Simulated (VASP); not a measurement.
Li4Zr3O:

```
CELL_PARAMETERS angstrom
3.05472 0.00000 0.00000
-1.52736 2.64547 0.00000
0.00000 0.00000 16.70551
ATOMIC_POSITIONS crystal
Li 0.00000 0.00000 0.86000
Li 0.66667 0.33333 0.43700
Li 0.33333 0.66667 0.57800
Li 0.66667 0.33333 0.71900
Zr 0.33333 0.66667 0.00000
Zr 0.66667 0.33333 0.14700
Zr 0.33333 0.66667 0.29300
O 0.00000 0.00000 0.07300
```

```yaml
Program: VASP 6.6.1
Task: relaxation of cell and atoms
Functional: PBE
Potentials_or_basis: VASP PAW PBE potentials, release 64 (Li_sv, Zr_sv, O_h)
Cutoff: 1340 eV
k_mesh: 6 × 6 × 1
Occupations: gaussian, width 0.2 eV
Spin: no spin polarisation
```

At the start: pressure 16.5 GPa; volume 16.87 Å³/atom.

Question: How do energy, volume and symmetry change on relaxing?

Answer: Over 8 steps the energy falls by 146.6 meV/atom and the volume is 19.94 Å³/atom (+18.2 %); space group P3m1 (No. 156, to 0.1 Å) before and after.

Step by step:
```csv
step,energy change (eV),largest force (eV/Å),pressure (GPa),volume (Å³)
1,0.0000,2.5922,16.48,135.00
2,-0.8578,1.0571,-5.17,171.82
3,-1.1425,0.2880,0.13,157.55
4,-1.1422,0.2913,0.36,157.08
5,-1.1552,0.2119,0.27,157.62
6,-1.1698,0.1291,0.09,158.87
7,-1.1703,0.1227,0.07,159.12
8,-1.1728,0.0572,-0.10,159.52
```

Final structure:
```cif
data_structure
_symmetry_space_group_name_H-M 'P 1'
_symmetry_Int_Tables_number 1
_cell_length_a 3.2125
_cell_length_b 3.2125
_cell_length_c 17.8484
_cell_angle_alpha 90.000
_cell_angle_beta 90.000
_cell_angle_gamma 120.000
_cell_volume 159.52
loop_
_atom_site_label
_atom_site_type_symbol
_atom_site_fract_x
_atom_site_fract_y
_atom_site_fract_z
_atom_site_occupancy
Li1 Li 0.00000 0.00000 0.85620 1
Li2 Li 0.66667 0.33333 0.43995 1
Li3 Li 0.33333 0.66667 0.57891 1
Li4 Li 0.66667 0.33333 0.71825 1
Zr1 Zr 0.33333 0.66667 0.99747 1
Zr2 Zr 0.66667 0.33333 0.14881 1
Zr3 Zr 0.33333 0.66667 0.29239 1
O1 O 0.00000 0.00000 0.07501 1
```

Caveat: the k points lie up to 0.38 Å⁻¹ apart in the final cell; the volume moved by over 15 % at a fixed basis, so the end points are rough; the relaxation stopped at a loose force limit of 0.08 eV/Å, so its end isn't a converged minimum.

Cost: the PBE cell relaxation behind this (8 atoms in its input) took 26 min of wall time on one MPI rank of Intel Xeon Platinum 8259CL (Skylake/Cascade Lake). Launch command: `mpirun -np 1 vasp_std > vasp.out`. The host was shared, so the time is rough.
